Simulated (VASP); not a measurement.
# NiO (Fm-3m) in VASP: further runs

NiO is run at these levels: PBE; tasks: single point, relaxation of cell and atoms.

Everything below comes from runs of VASP 6.6.1. Logs are shortened: lines on timing, memory, paths and dates and some standing lists are left out, and cuts for length are marked.

## (1) The cell of the first run

The structure is cubic, space group Fm-3m (No. 225). The conventional cell has a = 4.186 Å, b = 4.186 Å, c = 4.186 Å, α = 90.00°, β = 90.00°, γ = 90.00°. Ni (site symmetry m-3m) has 6 O at 2.09 Å within 2.8 Å. O (site symmetry m-3m) has 6 Ni at 2.09 Å within 2.8 Å.

## (2) Single point, PBE, collinear spin, ferromagnetic start

Input file INCAR:

```
ALGO     = Normal         # electronic algorithm
EDIFF    = 1E-6           # SCF threshold, eV
ENCUT    = 600            # plane-wave cutoff, eV
GGA      = PE             # functional
GGA_COMPAT= False        
ISIF     = 2              # what is computed and relaxed
ISMEAR   = 0              # smearing method
ISPIN    = 2              # spin polarisation
LASPH    = True           # aspherical terms in the spheres
LCHARG   = True           # write CHGCAR
LELF     = True           # ELF
LMAXMIX  = 4              # l up to which the mixer works
LORBIT   = 11             # projections on sites
LREAL    = False          # projectors in reciprocal space
LVHAR    = True         
LWAVE    = False          # write WAVECAR
MAGMOM   = 2 1            # initial moments
NBANDS   = 19             # bands
NELM     = 200            # most SCF steps
PREC     = Accurate       # precision mode
SIGMA    = 0.1            # smearing width, eV
```

Input file KPOINTS:

```
k-points
0
Gamma
  8 8 8
```

Input file POSCAR:

```
NiO
1.0
    0.0000000000      2.0931690000      2.0931690000
    2.0931690000      0.0000000000      2.0931690000
    2.0931690000      2.0931690000      0.0000000000
Ni O
1 1
Direct
    0.0000000000      0.0000000000      0.0000000000
    0.5000000000      0.5000000000      0.5000000000
```

Potentials or basis: VASP PAW PBE potentials, release 64 (Ni, O).

Run with:

```console
cat potpaw_PBE.64/Ni/POTCAR potpaw_PBE.64/O/POTCAR > POTCAR
mpirun -np 1 vasp_std > vasp.out
```

OUTCAR:

```text
EDIFF = 1E-6
   ENCUT = 600
   GGA = PE
   ISIF = 2
   ISMEAR = 0
   ISPIN = 2
   LASPH = True
   LORBIT = 11
   LREAL = False
   NELM = 200
   PREC = Accurate

 ion  position               nearest neighbor table
   1  0.000  0.000  0.000-   2 2.09   2 2.09   2 2.09   2 2.09   2 2.09   2 2.09
   2  0.500  0.500  0.500-   1 2.09   1 2.09   1 2.09   1 2.09   1 2.09   1 2.09

  LATTYP: Found a face centered cubic cell.
 ALAT       =     4.1863380000

  Lattice vectors:

 A1 = (   0.0000000000,   2.0931690000,   2.0931690000)
 A2 = (   2.0931690000,   0.0000000000,   2.0931690000)
 A3 = (   2.0931690000,   2.0931690000,   0.0000000000)

Analysis of symmetry for initial positions (statically):
=====================================================================
 Subroutine PRICEL returns:
 Original cell was already a primitive cell.

 Routine SETGRP: Setting up the symmetry group for a
 face centered cubic supercell.

 Subroutine GETGRP returns: Found 48 space group operations
 (whereof 48 operations were pure point group operations)
 out of a pool of 48 trial point group operations.

The static configuration has the point symmetry O_h .

Analysis of symmetry for dynamics (positions and initial velocities):
=====================================================================
 Subroutine PRICEL returns:
 Original cell was already a primitive cell.

 Routine SETGRP: Setting up the symmetry group for a
 face centered cubic supercell.

 Subroutine GETGRP returns: Found 48 space group operations
 (whereof 48 operations were pure point group operations)
 out of a pool of 48 trial point group operations.

The dynamic configuration has the point symmetry O_h .

Analysis of structural, dynamic, and magnetic symmetry:
=====================================================================
 Subroutine PRICEL returns:
 Original cell was already a primitive cell.

 Routine SETGRP: Setting up the symmetry group for a
 face centered cubic supercell.

 Subroutine GETGRP returns: Found 48 space group operations
 (whereof 48 operations were pure point group operations)
 out of a pool of 48 trial point group operations.

The overall configuration has the point symmetry O_h .

 Subroutine INISYM returns: Found 48 space group operations
 (whereof 48 operations are pure point group operations),
 and found     1 'primitive' translations

----------------------------------------------------------------------------------------

                                     Primitive cell

  volume of cell :      18.3418

  direct lattice vectors                    reciprocal lattice vectors
     0.000000000  2.093169000  2.093169000    -0.238872255  0.238872255  0.238872255
     2.093169000  0.000000000  2.093169000     0.238872255 -0.238872255  0.238872255
     2.093169000  2.093169000  0.000000000     0.238872255  0.238872255 -0.238872255

  length of vectors
     2.960187988  2.960187988  2.960187988     0.413738883  0.413738883  0.413738883

  position of ions in fractional coordinates (direct lattice)
     0.000000000  0.000000000  0.000000000
     0.500000000  0.500000000  0.500000000

  ion indices of the primitive-cell ions
   primitive index   ion index
                 1           1
                 2           2

----------------------------------------------------------------------------------------

 KPOINTS: k-points

Automatic generation of k-mesh.
 Grid dimensions read from file:
 generate k-points for:    8    8    8

 Generating k-lattice:

  Cartesian coordinates                     Fractional coordinates (reciprocal lattice)
    -0.029859032  0.029859032  0.029859032     0.125000000  0.000000000  0.000000000
     0.029859032 -0.029859032  0.029859032     0.000000000  0.125000000  0.000000000
     0.029859032  0.029859032 -0.029859032     0.000000000  0.000000000  0.125000000

  Length of vectors
     0.051717360  0.051717360  0.051717360

  Shift w.r.t. Gamma in fractional coordinates (k-lattice)
     0.000000000  0.000000000  0.000000000

 Subroutine IBZKPT returns following result:
 ===========================================

 Found     29 irreducible k-points:

 Following reciprocal coordinates:
            Coordinates               Weight
  0.000000  0.000000  0.000000      1.000000
  0.125000  0.000000  0.000000      8.000000
  0.250000  0.000000  0.000000      8.000000
  0.375000  0.000000  0.000000      8.000000
  0.500000  0.000000  0.000000      4.000000
  0.125000  0.125000  0.000000      6.000000
[... 16 lines left out ...]
  0.500000  0.250000  0.125000     48.000000
 -0.375000  0.250000  0.125000     24.000000
 [... further k-points ...]
   k-points           NKPTS =     29   k-points in BZ     NKDIM =     29   number of bands    NBANDS=     19
   number of dos      NEDOS =    301   number of ions     NIONS =      2
   total plane-waves  NPLWV =  13824
   dimension x,y,z NGX =    24 NGY =   24 NGZ =   24
   dimension x,y,z NGXF=    48 NGYF=   48 NGZF=   48
[... 68 lines left out ...]
      3       4.6064      1.00000
      4       4.8393      1.00000
      5       4.8393      1.00000
      6       4.8393      1.00000
[... 11 lines left out ...]
     18      33.6174      0.00000
     19      33.6174      0.00000

 k-point     2 :       0.1250    0.0000    0.0000
  band No.  band energies     occupation
      1     -12.3259      1.00000
      2       3.5250      1.00000
      3       3.6164      1.00000
      4       3.6164      1.00000
      5       5.1532      1.00000
      6       5.1533      1.00000
[... 11 lines left out ...]
     18      35.8307      0.00000
     19      35.8307      0.00000

 k-point     3 :       0.2500    0.0000    0.0000
  band No.  band energies     occupation
      1     -11.8777      1.00000
      2       1.6753      1.00000
      3       2.7072      1.00000
      4       2.7072      1.00000
      5       5.4115      1.00000
      6       5.4115      1.00000
[... 434 lines left out ...]
      1     -11.2225      1.00000
      2       0.5495      1.00000
      3       2.0453      1.00000
      4       2.3436      1.00000
      5       5.3695      1.00000
      6       5.6663      1.00000
[... 11 lines left out ...]
     18      38.4599      0.00000
     19      39.3261      0.00000

 k-point    24 :      -0.3750    0.2500    0.1250
  band No.  band energies     occupation
      1     -11.0599      1.00000
      2       0.3737      1.00000
      3       1.8181      1.00000
      4       2.0616      1.00000
      5       5.5237      1.00000
      6       5.8231      1.00000
[... 11 lines left out ...]
     18      38.2283      0.00000
     19      38.9672      0.00000

 [... further k-points ...]

 spin component 2

 k-point     1 :       0.0000    0.0000    0.0000
  band No.  band energies     occupation
      1     -12.0329      1.00000
      2       5.3787      1.00000
      3       5.3787      1.00000
      4       5.3787      1.00000
      5       5.9535      1.00000
      6       5.9537      1.00000
[... 11 lines left out ...]
     18      34.2349      0.00000
     19      34.2352      0.00000

 k-point     2 :       0.1250    0.0000    0.0000
  band No.  band energies     occupation
      1     -11.8551      1.00000
      2       4.0524      1.00000
      3       4.7317      1.00000
      4       4.7318      1.00000
      5       6.1478      1.00000
      6       6.1480      1.00000
[... 11 lines left out ...]
     18      36.4313      0.00000
     19      36.4315      0.00000

 k-point     3 :       0.2500    0.0000    0.0000
  band No.  band energies     occupation
      1     -11.3913      1.00000
      2       2.1322      1.00000
      3       3.8687      1.00000
      4       3.8688      1.00000
      5       6.4364      1.00000
      6       6.4366      1.00000
[... 434 lines left out ...]
      1     -10.6990      1.00000
      2       1.0369      1.00000
      3       2.8708      1.00000
      4       3.2857      1.00000
      5       6.3970      1.00000
      6       6.9434      1.00000
[... 11 lines left out ...]
     18      38.7980      0.00000
     19      39.8665      0.00000

 k-point    24 :      -0.3750    0.2500    0.1250
  band No.  band energies     occupation
      1     -10.5265      1.00000
      2       0.7799      1.00000
      3       2.5959      1.00000
      4       3.1493      1.00000
      5       6.7115      1.00000
      6       6.7598      1.00000
[... 11 lines left out ...]
     18      38.6841      0.00000
     19      39.4453      0.00000

 [... further k-points ...]

------------------------ aborting loop because EDIFF is reached ----------------------------------------

  FORCE on cell =-STRESS in cart. coord.  units (eV):
  Direction    XX          YY          ZZ          XY          YZ          ZX
  --------------------------------------------------------------------------------------
  -------------------------------------------------------------------------------------
  Total        0.4688128      0.4688128      0.4688128     -0.0000000      0.0000000      0.0000000
  in kB       40.9512469     40.9512469     40.9512469     -0.0000000      0.0000000      0.0000000
  external PRESSURE =      40.9512469 kB  Pullay stress =       0.0000000 kB

 VOLUME and BASIS-vectors are now :
 -----------------------------------------------------------------------------
  energy-cutoff  :      600.00
  volume of cell :       18.34
      direct lattice vectors                 reciprocal lattice vectors
     0.000000000  2.093169000  2.093169000    -0.238872255  0.238872255  0.238872255
     2.093169000  0.000000000  2.093169000     0.238872255 -0.238872255  0.238872255
     2.093169000  2.093169000  0.000000000     0.238872255  0.238872255 -0.238872255

 POSITION                                       TOTAL-FORCE (eV/Angst)
 -----------------------------------------------------------------------------------
      0.00000      0.00000      0.00000        -0.000000     -0.000000     -0.000000
      2.09317      2.09317      2.09317         0.000000      0.000000      0.000000
 -----------------------------------------------------------------------------------
    total drift:                                0.000000     -0.000000     -0.000000

  FREE ENERGIE OF THE ION-ELECTRON SYSTEM (eV)
  ---------------------------------------------------
  free  energy   TOTEN  =       -11.4791682368 eV

  energy  without entropy=      -11.4750904902  energy(sigma->0) =      -11.47712936

 total charge

# of ion       s       p       d       tot
------------------------------------------
    1        0.331   0.400   8.236   8.967
    2        1.553   3.425   0.000   4.978
--------------------------------------------------
tot          1.883   3.825   8.236  13.945

 magnetization (x)

# of ion       s       p       d       tot
------------------------------------------
    1        0.011   0.015   1.456   1.483
    2        0.028   0.257   0.000   0.285
--------------------------------------------------
tot          0.039   0.272   1.456   1.768
```

Run time: 14 s. Hardware: 1 thread of Intel Xeon (Emerald Rapids), shared host; peak memory 0.16 GiB.

Results:

```
Free energy                                           : -11.4792 eV
Pressure                                              : 4.1 GPa
Net moment                                            : 1.81 μB per cell
Site moments                                          : Ni +1.48; O +0.28 μB
Valence electrons inside the program's atomic spheres : Ni 8.97; O 4.98
```

Caveat: the cell stands under pressure; a cell with one magnetic atom can't hold antiferromagnetic order, which such compounds often take; semilocal functionals often make such compounds metallic where correlation or magnetic order opens a gap, which also shifts bond lengths. With open d or f shells a metallic result of PBE can be an artefact of self-interaction; +U or a hybrid may open a gap.

## (3) Relaxation of cell and atoms, PBE, collinear spin, ferromagnetic start

Input file INCAR:

```
  PREC = Accurate
  ENCUT = 600
  EDIFF = 1E-7
  ISMEAR = 0
  SIGMA = 0.1
  LREAL = F
  LASPH = T
  NELM = 200
  ALGO = Normal
  ISIF = 3
  LWAVE = F
  LCHARG = F
  ISPIN = 2
  MAGMOM = 1.62 0.33
  LORBIT = 11
  LMAXMIX = 4
  GGA = PE
  IBRION = 2
  NSW = 60
  EDIFFG = -0.04
  GGA_COMPAT = F
  NELMIN = 4
```

Input file KPOINTS:

```
Automatic mesh
0
Gamma
  8 8 8
```

POSCAR is that of step 2.

Potentials or basis: VASP PAW PBE potentials, release 64 (Ni, O).

Run with:

```console
cat potpaw_PBE.64/Ni/POTCAR potpaw_PBE.64/O/POTCAR > POTCAR
mpirun -np 1 vasp_std > vasp.out
```

Wall time 44 s (1 thread of Intel Xeon (Emerald Rapids), shared host); peak memory 0.16 GiB.

It converged, with:

```
Free energy                                           : -11.4842 eV
Relaxed volume                                        : 9.37 Å³/atom
Relaxed cell                                          : a = 2.982 Å, b = 2.982 Å, c = 2.982 Å, α = 60.00°, β = 60.00°, γ = 60.00°
Space group after relaxing (to 0.1 Å)                 : Fm-3m (No. 225)
Energy gained by relaxing                             : 2.5 meV/atom
Ionic steps                                           : 3
Pressure after relaxing                               : 0.0 GPa
Net moment                                            : 1.84 μB per cell
Site moments                                          : Ni +1.50; O +0.29 μB
Valence electrons inside the program's atomic spheres : Ni 8.93; O 4.97
```

Step by step:
| step | energy change (eV) | largest force (eV/Å) | pressure (GPa) | volume (Å³) |
| --- | --- | --- | --- | --- |
| 1 | 0.0000 | 0.0000 | 4.12 | 18.34 |
| 2 | -0.0035 | 0.0000 | -2.15 | 18.98 |
| 3 | -0.0051 | 0.0000 | 0.01 | 18.74 |

Final structure:
```
CELL_PARAMETERS angstrom
0.00000 2.10837 2.10837
2.10837 0.00000 2.10837
2.10837 2.10837 0.00000
ATOMIC_POSITIONS crystal
Ni 0.00000 0.00000 0.00000
O 0.50000 0.50000 0.50000
```

Levels at points of the mesh, in eV from the Fermi level:
Spin up:
```tsv
k point	band 5	band 6	band 7	band 8	band 9	band 10	band 11	band 12	band 13
(0.00, 0.00, 0.00)	-2.87	-2.87	-2.65	-2.65	-2.65	1.37	17.76	18.69	18.69
(0.50, 0.00, 0.00)	-2.01	-2.01	-1.47	0.18	0.18	5.53	9.68	13.81	13.81
(0.50, 0.50, 0.00)	-3.46	-2.87	-2.37	-1.70	-1.70	5.93	10.38	12.09	16.25
```
Spin down:
```tsv
k point	band 4	band 5	band 6	band 7	band 8	band 9	band 10	band 11
(0.00, 0.00, 0.00)	-2.33	-1.80	-1.80	-1.80	-0.53	-0.53	1.73	17.69
(0.50, 0.00, 0.00)	-4.58	-0.95	-0.95	-0.59	2.19	2.19	5.71	10.23
(0.50, 0.50, 0.00)	-3.64	-2.72	-0.77	-0.77	-0.13	0.36	6.40	10.75
```

Caveat: a cell with one magnetic atom can't hold antiferromagnetic order, which such compounds often take; semilocal functionals often make such compounds metallic where correlation or magnetic order opens a gap, which also shifts bond lengths.

## (4) Single point, PBE, collinear spin, ferrimagnetic start

Input file INCAR:

```
SYSTEM = NiO
PREC = Accurate ; ENCUT = 600
EDIFF = 1E-6 ; ISMEAR = 0
SIGMA = 0.1 ; LREAL = .False.
LASPH = .True. ; NELM = 200
ALGO = Normal ; ISIF = 2
LWAVE = .False. ; LCHARG = .False.
ISPIN = 2 ; MAGMOM = 2 -1
LORBIT = 11 ; LMAXMIX = 4
GGA = PE ; NBANDS = 19
GGA_COMPAT = .False.
```

Input file KPOINTS:

```
Automatic mesh
0
Gamma
  8 8 8
  0 0 0
```

POSCAR is that of step 3.

Run with:

```console
cat potpaw_PBE.64/Ni/POTCAR potpaw_PBE.64/O/POTCAR > POTCAR
mpirun -np 1 vasp_std > vasp.out
```

Wall time 20 s (1 thread of Intel Xeon (Emerald Rapids), shared host); peak memory 0.16 GiB.

The run converged. Its results:

- Free energy: -11.4792 eV
- Pressure: 3.8 GPa
- Net moment: 1.81 μB per cell
- Site moments: Ni +1.48; O +0.28 μB
- Valence electrons inside the program's atomic spheres: Ni 8.97; O 4.98

Levels at points of the mesh, in eV from the Fermi level:
Spin up:
```csv
k point,band 6,band 7,band 8,band 9,band 10,band 11,band 12,band 13
"(0.00, 0.00, 0.00)",-2.98,-2.69,-2.69,-2.69,1.48,17.82,18.85,18.85
"(0.50, 0.00, 0.00)",-2.02,-1.48,0.23,0.23,5.56,9.88,13.94,13.94
"(0.50, 0.50, 0.00)",-2.87,-2.33,-1.71,-1.71,6.06,10.51,12.17,16.49
```
Spin down:
```tsv
k point	band 3	band 4	band 5	band 6	band 7	band 8	band 9	band 10	band 11	band 12
(0.00, 0.00, 0.00)	-2.44	-2.44	-1.86	-1.86	-1.86	-0.59	-0.59	1.84	17.75	19.07
(0.50, 0.00, 0.00)	-4.75	-4.75	-0.97	-0.97	-0.60	2.21	2.21	5.74	10.42	14.23
(0.50, 0.50, 0.00)	-3.79	-3.79	-2.82	-0.79	-0.79	-0.17	0.36	6.52	10.88	12.43
```

Caveat: the cell stands under pressure; a cell with one magnetic atom can't hold antiferromagnetic order, which such compounds often take; semilocal functionals often make such compounds metallic where correlation or magnetic order opens a gap, which also shifts bond lengths. With open d or f shells a metallic result of PBE can be an artefact of self-interaction; +U or a hybrid may open a gap.

## (5) Summary

```tsv
task	spin	cell	gap on the mesh (eV)	pressure (GPa)	moment (μB)
single point	collinear, ferromagnetic start	as given	none	4.1	1.81
relaxation of cell and atoms	collinear, ferromagnetic start	relaxed	none	0.0	1.84
single point	collinear, ferrimagnetic start	as given	none	3.8	1.81
```

Alike in all rows: level PBE; potentials or basis VASP PAW PBE potentials, release 64 (Ni, O); k mesh 8 × 8 × 8; cutoff (eV) 600; smearing gaussian 0.1 eV.

Caveats: a cell with one magnetic atom can't hold antiferromagnetic order, which such compounds often take; semilocal functionals often make such compounds metallic where correlation or magnetic order opens a gap, which also shifts bond lengths; the cell stands under pressure (at least some runs).

Absolute energies hang on the potentials; compare differences alone.
